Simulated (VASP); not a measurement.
# Mg (Im-3m) in VASP: further runs, part 2 of 2

VASP 6.6.1. The steps go on from the part before.

## Step 4: Single point, PBEsol

This run uses another cell than the first one, of 13.54 Å³/atom.

The input, INCAR:

```
SYSTEM = Mg
  PREC = Accurate
  ENCUT = 600
  EDIFF = 1E-6
  ISMEAR = 0
  SIGMA = 0.1
  LREAL = .FALSE.
  LASPH = .TRUE.
  NELM = 120
  ALGO = Normal
  ISIF = 2
  LWAVE = .FALSE.
  LCHARG = .TRUE.
  GGA = PS
  LELF = .TRUE.
  LVHAR = .TRUE.
  NBANDS = 7
  GGA_COMPAT = .FALSE.
```

The input, KPOINTS:

```
Automatic mesh
0
G
  20 20 20
  0 0 0
```

The input, POSCAR:

```
Mg
1.0
   -1.5013177303      1.5013177303      1.5013177303
    1.5013177303     -1.5013177303      1.5013177303
    1.5013177303      1.5013177303     -1.5013177303
Mg
1
Direct
    0.0000000000      0.0000000000      0.0000000000
```

Potentials or basis: VASP PAW PBE potentials, release 64 (Mg).

Run with:

```console
> cat potpaw_PBE.64/Mg/POTCAR > POTCAR
> mpirun -np 1 vasp_std > vasp.out
```

OUTCAR:

```text
SYSTEM = Mg
   PREC = Accurate
   ENCUT = 600
   EDIFF = 1E-6
   ISMEAR = 0
   LREAL = .FALSE.
   LASPH = .TRUE.
   NELM = 120
   ISIF = 2
   GGA = PS

 ion  position               nearest neighbor table
   1  0.000  0.000  0.000-

  LATTYP: Found a body centered cubic cell.
 ALAT       =     3.0026354606

  Lattice vectors:

 A1 = (  -1.5013177303,   1.5013177303,   1.5013177303)
 A2 = (   1.5013177303,  -1.5013177303,   1.5013177303)
 A3 = (   1.5013177303,   1.5013177303,  -1.5013177303)

Analysis of symmetry for initial positions (statically):
=====================================================================
 Subroutine PRICEL returns:
 Original cell was already a primitive cell.

 Routine SETGRP: Setting up the symmetry group for a
 body centered cubic supercell.

 Subroutine GETGRP returns: Found 48 space group operations
 (whereof 48 operations were pure point group operations)
 out of a pool of 48 trial point group operations.

The static configuration has the point symmetry O_h .

Analysis of symmetry for dynamics (positions and initial velocities):
=====================================================================
 Subroutine PRICEL returns:
 Original cell was already a primitive cell.

 Routine SETGRP: Setting up the symmetry group for a
 body centered cubic supercell.

 Subroutine GETGRP returns: Found 48 space group operations
 (whereof 48 operations were pure point group operations)
 out of a pool of 48 trial point group operations.

The dynamic configuration has the point symmetry O_h .

 Subroutine INISYM returns: Found 48 space group operations
 (whereof 48 operations are pure point group operations),
 and found     1 'primitive' translations

----------------------------------------------------------------------------------------

                                     Primitive cell

  volume of cell :      13.5356
[... 107 lines left out ...]
     AMIX_MAG =   1.60;   BMIX_MAG =  1.00
  volume/ion in A,a.u.               =      13.54        91.34
  Fermi-wavevector in a.u.,A,eV,Ry     =   0.865484  1.635527 10.191607  0.749062
  Thomas-Fermi vector in A             =   1.983734
   LORBIT       =      0    0 simple, 1 ext, 2 COOP (PROOUT), +10 PAW based schemes
   GGA     = PS    functional components
   LHFCALC =     F    Hartree Fock is set to
   AEXX    =    0.0000 exact exchange contribution
   IVDW    =     0    specifies the selected vdW correction
   LEPSILON=     F    determine dielectric tensor
   LRPA    =     F    only Hartree local field effects (RPA)
 non-spin polarized calculation
 Gauss-broadening in eV      SIGMA  =   0.10
  energy-cutoff  :      600.00
  volume of cell :       13.54
 maximum number of plane-waves:       466
 NGX is ok and might be reduce to    24

 number of electron       2.0000000 magnetization

 Free energy of the ion-electron system (eV)
  ---------------------------------------------------
  ext. energy  EPLUGINS =         0.00000000
  ---------------------------------------------------
  free energy    TOTEN  =        -0.76841916 eV

  energy without entropy =       -0.76758981  energy(sigma->0) =       -0.76800448

 E-fermi :   6.1228     XC(G=0): -10.3804

 val. band max:        6.1054486429   @ k =   0.3000   0.2500   0.1500
 cond. band min:       6.1779709829   @ k =  -0.3500  -0.3500   0.0500
 fundamental gap:      0.0725223400
 Fermi energy:         6.1228137838

 k-point     1 :       0.0000    0.0000    0.0000
  band No.  band energies     occupation
      1      -3.4762      2.00000
      2      23.0635      0.00000
      3      23.0635      0.00000
      4      23.0635      0.00000
      5      25.7603      0.00000
      6      25.7603      0.00000
      7      27.4816      0.00000
[... 221 lines left out ...]
 k-point    24 :       0.2500    0.1000    0.0000
  band No.  band energies     occupation
      1      -0.2830      2.00000
      2      11.6481      0.00000
      3      15.9651      0.00000
      4      20.4187      0.00000
      5      22.3865      0.00000
      6      25.6729      0.00000
      7      28.7603      0.00000

 [... further k-points ...]

------------------------ aborting loop because EDIFF is reached ----------------------------------------

  FORCE on cell =-STRESS in cart. coord.  units (eV):
  Direction    XX          YY          ZZ          XY          YZ          ZX
  --------------------------------------------------------------------------------------
  -------------------------------------------------------------------------------------
  Total        4.2881723      4.2881723      4.2881723      0.0000000     -0.0000000      0.0000000
  in kB      507.5805588    507.5805588    507.5805588      0.0000000     -0.0000000      0.0000000
  external PRESSURE =     507.5805588 kB  Pullay stress =       0.0000000 kB

 VOLUME and BASIS-vectors are now :
 -----------------------------------------------------------------------------
  energy-cutoff  :      600.00
  volume of cell :       13.54
      direct lattice vectors                 reciprocal lattice vectors
    -1.501317730  1.501317730  1.501317730     0.000000000  0.333040761  0.333040761
     1.501317730 -1.501317730  1.501317730     0.333040761  0.000000000  0.333040761
     1.501317730  1.501317730 -1.501317730     0.333040761  0.333040761  0.000000000

 POSITION                                       TOTAL-FORCE (eV/Angst)
 -----------------------------------------------------------------------------------
      0.00000      0.00000      0.00000        -0.000000      0.000000     -0.000000
 -----------------------------------------------------------------------------------
    total drift:                                0.000000      0.000000      0.000000

  FREE ENERGIE OF THE ION-ELECTRON SYSTEM (eV)
  ---------------------------------------------------
  free  energy   TOTEN  =        -0.7684191579 eV

  energy  without entropy=       -0.7675898100  energy(sigma->0) =       -0.76800448
```

OSZICAR:

```text
N       E                     dE             d eps       ncg     rms          rms(c)
DAV:   1     0.437856094527E+00    0.43786E+00   -0.10313E+03  3801   0.238E+02
DAV:   2    -0.799426217421E+00   -0.12373E+01   -0.11744E+01  4858   0.165E+01
DAV:   3    -0.803084112955E+00   -0.36579E-02   -0.36566E-02  4347   0.106E+00
DAV:   4    -0.803090193160E+00   -0.60802E-05   -0.60793E-05  5117   0.298E-02
DAV:   5    -0.803090206087E+00   -0.12928E-07   -0.13240E-07  4361   0.935E-04    0.739E-01
DAV:   6    -0.782083782167E+00    0.21006E-01   -0.17146E-04  4326   0.105E-01    0.470E-01
DAV:   7    -0.768532181944E+00    0.13552E-01   -0.50021E-04  3864   0.177E-01    0.186E-02
DAV:   8    -0.768427547708E+00    0.10463E-03   -0.14409E-05  4732   0.243E-02    0.548E-03
DAV:   9    -0.768419077488E+00    0.84702E-05   -0.31985E-06  4109   0.106E-02    0.629E-04
DAV:  10    -0.768419157877E+00   -0.80388E-07   -0.54564E-08  2212   0.146E-03
   1 F= -.76841916E+00 E0= -.76800448E+00  d E =-.829348E-03
```

Run time: 16 s. Hardware: 1 thread of Intel Xeon 8481C, shared host; peak memory 0.16 GiB.

What came out:

* Free energy: -0.7684 eV
* Pressure: 50.8 GPa
* Band gap on the k mesh: zero (bands 1 and 2 overlap by 4.86 eV)

Caveat: the cell stands under pressure; the PAW data sets were made with another functional, which shifts forces and pressure a little.

## Step 5: Summary

| cell | gap on the mesh (eV) | pressure (GPa) |
| --- | --- | --- |
| a = 2.709 Å, angles 109.5°, 1 atom | none | 30.3 |
| a = 2.507 Å, angles 109.5°, 1 atom | none | 76.4 |
| a = 2.600 Å, angles 109.5°, 1 atom | none | 50.8 |

Alike in all rows: task single point; level PBEsol; potentials or basis VASP PAW PBE potentials, release 64 (Mg); no spin polarisation; k mesh 20 × 20 × 20; cutoff (eV) 600; smearing gaussian 0.1 eV.

Caveats: the cell stands under pressure; the PAW data sets were made with another functional, which shifts forces and pressure a little.

Total energies depend on the potentials used, so only differences within one code and one set of settings carry meaning.

The gap in the log of VASP goes by the Fermi energy; the results here count the filled bands.